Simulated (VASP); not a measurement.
# BP (Imm2) in VASP: notebook

Runs on BP. Level: r2SCAN. Tasks: single point.

Program: VASP 6.6.1. These are calculated values, not measurements. Logs are shortened: lines on timing, memory, paths and dates and some standing lists are left out, and cuts for length are marked.

**1. The cell of the first run**

It takes space group Imm2 (No. 44, orthorhombic). Conventional cell: a = 3.177 Å, b = 3.241 Å, c = 4.538 Å, α = 90.00°, β = 90.00°, γ = 90.00°. B (site symmetry mm2) has 4 P at 1.95 to 1.98 Å within 2.6 Å. Within 2.6 Å of P (site symmetry mm2) lie 4 B at 1.95 to 1.98 Å.

**2. Single point, r2SCAN (strain -0.0200 x Voigt [0, 0, 0, 0, 1, 0])**

Input file POSCAR:

```
BP
1.0
   -0.0226900000      2.2690000000      2.2690000000
    2.2463100000      0.0000000000      2.2463100000
    2.2690000000      2.2690000000     -0.0226900000
B P
1 1
Direct
    0.0000000000      0.0000000000      0.0000000000
    0.7500000000      0.7500000000      0.7500000000
```

Input file INCAR.step1:

```
PREC = Accurate
ENCUT = 520
ISMEAR = 0
SIGMA = 0.05
LREAL = F
LASPH = T
NELM = 100
NBANDS = 11
GGA = PE
ALGO = Normal
EDIFF = 1E-4
LWAVE = T
LCHARG = F
```

Input file INCAR.step2:

```
PREC = Accurate
ENCUT = 520
EDIFF = 1E-7
ISMEAR = 0
SIGMA = 0.05
LREAL = F
LASPH = T
NELM = 100
ALGO = Normal
ISIF = 2
LWAVE = F
LCHARG = F
METAGGA = R2SCAN
LMIXTAU = T
NBANDS = 11
ISTART = 1
```

Input file KPOINTS:

```
Automatic mesh
0
Gamma
  10 10 10
```

Potentials or basis: VASP PAW PBE potentials, release 64 (B, P).

Run with:

```
$ cat potpaw_PBE.64/B/POTCAR potpaw_PBE.64/P/POTCAR > POTCAR
$ cp INCAR.step1 INCAR
$ mpirun -np 1 vasp_std > vasp.out
$ cp INCAR.step2 INCAR
$ mpirun -np 1 vasp_std > vasp.out
```

OUTCAR:

```text
PREC = Accurate
   ENCUT = 520
   EDIFF = 1E-7
   ISMEAR = 0
   LREAL = F
   LASPH = T
   NELM = 100
   ISIF = 2
   METAGGA = R2SCAN
   ISTART = 1

 ion  position               nearest neighbor table
   1  0.000  0.000  0.000-   2 1.95   2 1.95   2 1.98   2 1.98
   2  0.750  0.750  0.750-   1 1.95   1 1.95   1 1.98   1 1.98

  LATTYP: Found a body centered orthorhombic cell.
 ALAT       =     3.1767620673
 B/A-ratio  =     1.0202020202
 C/A-ratio  =     1.4284985479

  Lattice vectors:

 A1 = (   2.2690000000,  -2.2690000000,  -0.0226900000)
 A2 = (  -2.2690000000,  -2.2690000000,   0.0226900000)
 A3 = (   0.0226900000,   2.2690000000,  -2.2690000000)

Analysis of symmetry for initial positions (statically):
=====================================================================
 Subroutine PRICEL returns:
 Original cell was already a primitive cell.

 Routine SETGRP: Setting up the symmetry group for a
 body centered orthorhombic supercell.

 Subroutine GETGRP returns: Found  4 space group operations
 (whereof  4 operations were pure point group operations)
 out of a pool of  8 trial point group operations.

The static configuration has the point symmetry C_2v.

Analysis of symmetry for dynamics (positions and initial velocities):
=====================================================================
 Subroutine PRICEL returns:
 Original cell was already a primitive cell.

 Routine SETGRP: Setting up the symmetry group for a
 body centered orthorhombic supercell.

 Subroutine GETGRP returns: Found  4 space group operations
 (whereof  4 operations were pure point group operations)
 out of a pool of  8 trial point group operations.

The dynamic configuration has the point symmetry C_2v.

 Subroutine INISYM returns: Found  4 space group operations
 (whereof  4 operations are pure point group operations),
 and found     1 'primitive' translations

----------------------------------------------------------------------------------------

                                     Primitive cell

  volume of cell :      23.3609

  direct lattice vectors                    reciprocal lattice vectors
    -0.022690000  2.269000000  2.269000000    -0.218179597  0.220361393  0.218179597
     2.246310000  0.000000000  2.246310000     0.222587265 -0.220361393  0.222587265
     2.269000000  2.269000000 -0.022690000     0.218179597  0.220361393 -0.218179597

  length of vectors
     3.208930793  3.176762067  3.208930793     0.379161992  0.384251643  0.379161992

[... 83 lines left out ...]
   NSW    =      0    number of steps for IOM
   IBRION =     -1    ionic relax: 0-MD 1-quasi-New 2-CG
   NFREE  =      0    steps in history (QN), initial steepest desc. (CG)
   ISIF   =      2    stress and relaxation
   ISYM   =      2    0-nonsym 1-usesym 2-fastsym
   POTIM  = 0.5000    time-step for ionic-motion
   TEBEG  =    0.0;   TEEND  =   0.0 temperature during run
   PSTRESS=    0.0 pullay stress
   NELECT =       8.0000    total number of electrons
   NUPDOWN=      -1.0000    fix difference up-down
   EMIN   =  10.00;   EMAX   =-10.00  energy-range for DOS
   EFERMI =   0.00;   METHOD = LEGACY
   ISMEAR =     0;   SIGMA  =   0.05  broadening in eV -4-tet -1-fermi 0-gaus
   EFERMI_NEDOS =   21; number of points for ismear=-14 and -15
   IALGO  =     38    algorithm
   IMIX   =      4    mixing-type and parameters
     AMIX     =   0.40;   BMIX     =  1.00
     AMIX_MAG =   1.60;   BMIX_MAG =  1.00
  volume/ion in A,a.u.               =      11.68        78.82
  Fermi-wavevector in a.u.,A,eV,Ry     =   1.145359  2.164414 17.848752  1.311846
  Thomas-Fermi vector in A             =   2.282047
   LORBIT       =      0    0 simple, 1 ext, 2 COOP (PROOUT), +10 PAW based schemes
   METAGGA = R2SCAN    functional components
   LHFCALC =     F    Hartree Fock is set to
   AEXX    =    0.0000 exact exchange contribution
   IVDW    =     0    specifies the selected vdW correction
   LEPSILON=     F    determine dielectric tensor
   LRPA    =     F    only Hartree local field effects (RPA)
 non-spin polarized calculation
 Gauss-broadening in eV      SIGMA  =   0.05
  energy-cutoff  :      520.00
  volume of cell :       23.36
 maximum number of plane-waves:       640
   NGX = 11   NGY = 11   NGZ = 11

 number of electron       8.0000000 magnetization

 Free energy of the ion-electron system (eV)
  ---------------------------------------------------
  ext. energy  EPLUGINS =         0.00000000
  ---------------------------------------------------
  free energy    TOTEN  =       -17.30504057 eV

  energy without entropy =      -17.30504057  energy(sigma->0) =      -17.30504057

 E-fermi :   7.7122     XC(G=0): -11.5012

 val. band max:        7.4188831789   @ k =   0.0000   0.0000   0.0000
 cond. band min:       8.8107867220   @ k =   0.4000   0.0000   0.4000
 fundamental gap:      1.3919035431
 Fermi energy:         7.7121786767

 k-point     1 :       0.0000    0.0000    0.0000
  band No.  band energies     occupation
      1      -8.8712      2.00000
      2       7.3645      2.00000
      3       7.3849      2.00000
      4       7.4189      2.00000
      5      10.8193      0.00000
      6      11.0104      0.00000
      7      11.2457      0.00000
      8      15.4245      0.00000
      9      19.8026      0.00000
     10      20.0378      0.00000
     11      20.0441      0.00000
[... 309 lines left out ...]
 k-point    24 :      -0.3000    0.2000   -0.0000
  band No.  band energies     occupation
      1      -5.8828      2.00000
      2      -0.0086      2.00000
      3       2.5572      2.00000
      4       5.3779      2.00000
      5      11.6412      0.00000
      6      13.9428      0.00000
      7      14.9237      0.00000
      8      17.3463      0.00000
      9      18.2745      0.00000
     10      20.9638      0.00000
     11      25.4855      0.00000

 [... further k-points ...]
[... 5 lines left out ...]
  --------------------------------------------------------------------------------------
  -------------------------------------------------------------------------------------
  Total       -0.0805804     -0.0922611     -0.0805804     -0.0000000      0.0000000      0.6232822
  in kB       -5.5264980     -6.3276040     -5.5264980     -0.0000000      0.0000000     42.7469611
  external PRESSURE =      -5.7935333 kB  Pullay stress =       0.0000000 kB

 VOLUME and BASIS-vectors are now :
 -----------------------------------------------------------------------------
  energy-cutoff  :      520.00
  volume of cell :       23.36
      direct lattice vectors                 reciprocal lattice vectors
    -0.022690000  2.269000000  2.269000000    -0.218179597  0.220361393  0.218179597
     2.246310000  0.000000000  2.246310000     0.222587265 -0.220361393  0.222587265
     2.269000000  2.269000000 -0.022690000     0.218179597  0.220361393 -0.218179597

 POSITION                                       TOTAL-FORCE (eV/Angst)
 -----------------------------------------------------------------------------------
      0.00000      0.00000      0.00000         0.000000      0.135309      0.000000
      3.36946      3.40350      3.36946        -0.000000     -0.135309     -0.000000
 -----------------------------------------------------------------------------------
    total drift:                               -0.000000     -0.000036     -0.000000

  FREE ENERGIE OF THE ION-ELECTRON SYSTEM (eV)
  ---------------------------------------------------
  free  energy   TOTEN  =       -17.3050405744 eV

  energy  without entropy=      -17.3050405744  energy(sigma->0) =      -17.30504057
```

OSZICAR.step1:

```text
N       E                     dE             d eps       ncg     rms          rms(c)
DAV:   1     0.926628128989E+01    0.92663E+01   -0.39939E+03  3770   0.661E+02
DAV:   2    -0.130167218968E+02   -0.22283E+02   -0.21434E+02  4962   0.110E+02
DAV:   3    -0.136311066168E+02   -0.61438E+00   -0.61253E+00  4749   0.159E+01
DAV:   4    -0.136335498634E+02   -0.24432E-02   -0.24430E-02  4277   0.117E+00
DAV:   5    -0.136335624775E+02   -0.12614E-04   -0.12614E-04  4728   0.851E-02    0.721E+00
DAV:   6    -0.130227939190E+02    0.61077E+00   -0.13934E+00  4296   0.511E+00    0.388E+00
DAV:   7    -0.129317232204E+02    0.91071E-01   -0.23411E-01  4701   0.241E+00    0.133E+00
DAV:   8    -0.129239169540E+02    0.78063E-02   -0.26724E-02  4466   0.934E-01    0.195E-01
DAV:   9    -0.129242416597E+02   -0.32471E-03   -0.72302E-04  4452   0.181E-01    0.123E-01
DAV:  10    -0.129244352645E+02   -0.19360E-03   -0.24762E-04  4219   0.989E-02    0.277E-02
DAV:  11    -0.129244456941E+02   -0.10430E-04   -0.10662E-05  2214   0.222E-02
   1 F= -.12924446E+02 E0= -.12924446E+02  d E =-.399516E-20
```

It took 2.2 min on 1 thread of Intel Xeon Platinum 8175M at 2.50GHz (Skylake/Cascade Lake), shared host; peak memory 0.16 GiB.

What came out:

```yaml
Free_energy: -17.3050 eV
Pressure: -0.6 GPa
Largest_force: 0.135 eV/Å
Band_gap_on_the_k_mesh: 1.39 eV (least direct gap 3.40 eV)
```

Forces in eV/Å, atoms in the order of the input:
```
B    0.000  0.135  0.000
P    0.000 -0.135  0.000
```

Caveat: the cell differs from its parent crystal (strain -0.0200 x Voigt [0, 0, 0, 0, 1, 0]); the PAW data sets were made with another functional, which shifts forces and pressure a little. A k mesh can miss the band edges.

**3. Single point, r2SCAN (strain +0.0150 x Voigt [0, 0, 0, 0, 1, 0])**

Input file POSCAR:

```
BP
1.0
    0.0170175000      2.2690000000      2.2690000000
    2.2860175000      0.0000000000      2.2860175000
    2.2690000000      2.2690000000      0.0170175000
B P
1 1
Direct
    0.0000000000      0.0000000000      0.0000000000
    0.7500000000      0.7500000000      0.7500000000
```

Input file INCAR.step1:

```
SYSTEM = BP
ALGO = Normal
EDIFF = 1E-4
ENCUT = 520
GGA = PE
ISMEAR = 0
LASPH = .True.
LCHARG = .False.
LREAL = .False.
LWAVE = .True.
NBANDS = 11
NELM = 80
PREC = Accurate
SIGMA = 0.05
```

Input file INCAR.step2:

```
SYSTEM = BP
ALGO = Normal
EDIFF = 1E-6
ENCUT = 520
ISIF = 2
ISMEAR = 0
ISTART = 1
LASPH = .True.
LCHARG = .False.
LMIXTAU = .True.
LREAL = .False.
LWAVE = .False.
METAGGA = R2SCAN
NBANDS = 11
NELM = 80
PREC = Accurate
SIGMA = 0.05
```

Input file KPOINTS:

```
k-points
0
Gamma
  10 10 10
  0 0 0
```

Potentials or basis: VASP PAW PBE potentials, release 64 (B, P).

Run with:

```
$ cat potpaw_PBE.64/B/POTCAR potpaw_PBE.64/P/POTCAR > POTCAR
$ cp INCAR.step1 INCAR
$ mpirun -np 1 vasp_std > vasp.out
$ cp INCAR.step2 INCAR
$ mpirun -np 1 vasp_std > vasp.out
```

Wall time 2.1 min (1 thread of Intel Xeon Platinum 8175M at 2.50GHz (Skylake/Cascade Lake), shared host); peak memory 0.17 GiB.

It converged, with:

| Property | Result |
| --- | --- |
| Free energy | -17.3078 eV |
| Pressure | -0.6 GPa |
| Largest force | 0.101 eV/Å |
| Band gap on the k mesh | 1.41 eV (least direct gap 3.46 eV) |

Forces on the atoms (eV/Å):
```
B    0.000 -0.101  0.000
P    0.000  0.101  0.000
```

Stress tensor (GPa, compression positive):
```
-0.61  0.00 -3.21
 0.00 -0.65  0.00
-3.21  0.00 -0.61
```

Levels at points of the mesh, in eV from the valence-band top:
```csv
k point,band 1,band 2,band 3,band 4,band 5,band 6,band 7,band 8,band 9
"(0.00, 0.00, 0.00)",-16.28,-0.04,-0.02,0.00,3.46,3.61,3.78,8.00,12.39
"(0.50, 0.00, 0.00)",-12.72,-9.53,-1.94,-1.93,4.00,4.89,5.06,10.84,15.39
"(0.00, 0.50, 0.00)",-12.86,-9.52,-1.84,-1.83,4.22,4.97,5.13,10.96,15.26
"(0.50, 0.50, 0.00)",-11.12,-9.15,-4.37,-4.37,1.52,1.89,13.02,13.04,16.39
"(0.50, 0.00, 0.50)",-11.12,-9.15,-4.48,-4.25,1.47,1.94,12.98,13.11,16.37
```

Caveat: the cell differs from its parent crystal (strain +0.0150 x Voigt [0, 0, 0, 0, 1, 0]); the PAW data sets were made with another functional, which shifts forces and pressure a little. A k mesh can miss the band edges.
